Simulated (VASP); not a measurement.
InNiO: single point with r2SCAN

Crystal: InNiO.

```
CELL_PARAMETERS angstrom
3.46357 0.00000 0.00000
0.00000 3.45400 0.00000
0.00000 0.00000 7.33856
ATOMIC_POSITIONS crystal
Ni 0.00000 0.50000 0.07000
Ni 0.50000 0.00000 0.93000
O 0.00000 0.00000 0.94000
O 0.50000 0.50000 0.06000
In 0.00000 0.00000 0.30000
In 0.50000 0.50000 0.70000
```

| Property | Result |
| --- | --- |
| Program | VASP 6.6.1 |
| Task | single point |
| Functional | r2SCAN |
| Potentials or basis | VASP PAW PBE potentials, release 64 (Ni, O, In_d) |
| Cutoff | 660 eV |
| k mesh | 5 × 5 × 3 |
| Occupations | gaussian, width 0.2081 eV |
| Spin | no spin polarisation |

```json
{
 "Pressure": "27.8 GPa",
 "Largest force": "3.075 eV/Å",
 "Band gap on the k mesh": "zero (bands 29 and 30 overlap by 0.81 eV)"
}
```

Forces in eV/Å, atoms in the order of the input:
```
Ni   0.000  0.000  0.912
Ni   0.000  0.000 -0.912
O    0.000  0.000 -0.195
O    0.000  0.000  0.195
In   0.000  0.000  3.075
In   0.000  0.000 -3.075
```

Stress tensor (GPa, compression positive):
```
36.30  0.00  0.00
 0.00 26.97  0.00
 0.00  0.00 20.18
```

Levels at points of the mesh, in eV from the Fermi level:
| k point | band 25 | band 26 | band 27 | band 28 | band 29 | band 30 | band 31 | band 32 | band 33 | band 34 |
| --- | --- | --- | --- | --- | --- | --- | --- | --- | --- | --- |
| (0.00, 0.00, 0.00) | -1.90 | -1.41 | -0.91 | -0.80 | -0.34 | -0.14 | 0.92 | 5.52 | 5.88 | 6.27 |

Wall time 7.7 min on 1 thread of Intel(R) Xeon(R) Processor (Emerald Rapids), on a shared host, peak memory 0.28 GiB.

Caveat: the k points lie up to 0.36 Å⁻¹ apart, too coarse for converged energies and pressures of a metal; the PAW data sets were made with another functional, which shifts forces and pressure a little; spin-orbit coupling is left out, which moves the levels of the heavy elements; the run has no spin polarisation. With open d or f shells a metallic result of r2SCAN can be an artefact of self-interaction; +U or a hybrid may open a gap.
